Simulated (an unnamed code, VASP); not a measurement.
# Two plane-wave programs on CsCl

Contents of POSCAR:

```
CsCl
1.0
    4.1772562219      0.0000000000      0.0000000000
    0.0000000000      4.1772562219      0.0000000000
    0.0000000000      0.0000000000      4.1772562219
Cs Cl
1 1
Direct
    0.0000000000      0.0000000000      0.0000000000
    0.5000000000      0.5000000000      0.5000000000
```

The input INCAR.step1:

```
SYSTEM = CsCl
  PREC = Accurate
  ENCUT = 440
  ISMEAR = -1
  SIGMA = 0.03
  LREAL = .FALSE.
  LASPH = .TRUE.
  NELM = 120
  NBANDS = 15
  GGA = PE
  ALGO = Normal
  EDIFF = 1E-5
  LWAVE = .TRUE.
  LCHARG = .FALSE.
  GGA_COMPAT = .FALSE.
```

INCAR.step2

```
SYSTEM = CsCl
  PREC = Accurate
  ENCUT = 440
  EDIFF = 1E-8
  ISMEAR = -1
  SIGMA = 0.03
  LREAL = .FALSE.
  LASPH = .TRUE.
  NELM = 120
  ALGO = Normal
  ISIF = 2
  LWAVE = .FALSE.
  LCHARG = .FALSE.
  METAGGA = R2SCAN
  LMIXTAU = .TRUE.
  LEFG = .TRUE.
  NBANDS = 15
  ISTART = 1
  GGA_COMPAT = .FALSE.
```

The input KPOINTS:

```
Automatic mesh
0
G
  6 6 6
  0 0 0
```

Input for the unnamed code:

```yaml
crystal:
  lattice:
    - [4.1772562219, 0.0, 0.0]
    - [0.0, 4.1772562219, 0.0]
    - [0.0, 0.0, 4.1772562219]
  atoms:
    - { symbol: Cs, position: [0.0, 0.0, 0.0] }
    - { symbol: Cl, position: [0.5, 0.5, 0.5] }
kpoints:
  mp_grid: { grid: [6, 6, 6] }
scf:
  occupations: { method: fermi_dirac, width: 0.03 }
hamiltonian:
  xc: r2scan
  pseudopotentials: { kind: paw }
output:
  forces: true
  stress: true
  eigenvalues: true
  efg: { contact_densities: true }
```

Alike in both runs: task electric field gradients; functional r2SCAN; k mesh 6 × 6 × 6; occupations fermi-dirac, width 0.03 eV; no spin polarisation.

|  | VASP | unnamed code |
| --- | --- | --- |
| version | VASP 6.6.1 | unnamed code |
| potentials or method | VASP PAW PBE potentials, release 64 (Cs_sv, Cl) | PAW with the unnamed code's default frozen-core files, scalar-relativistic |
| plane-wave cutoff (eV) | 440 | 500 |
| valence electrons in the cell | 16 | 16 |

|  | VASP | unnamed code | unnamed code less VASP |
| --- | --- | --- | --- |
| gap on the k mesh at the Fermi level (eV) | 5.86 | 5.88 | +0.015 |
| pressure (GPa) | -0.5 | -0.5 | +0.02 |

VASP's potentials were made for PBE, not for r2SCAN.

Spin-orbit coupling is off throughout.

Cost of the runs:

- unnamed code: 6 s of wall time on 1 thread of an Arm Neoverse V1, started by `dft run input.yaml --threads 1 --pin off --max-ram 2048MiB --backend cpu --events-out ev --progress --plain --runs-dir out`.

Each time is that of a single run on a host shared with other jobs, which can slow it. A time includes anything else that the run computed. The unnamed code was a development build.
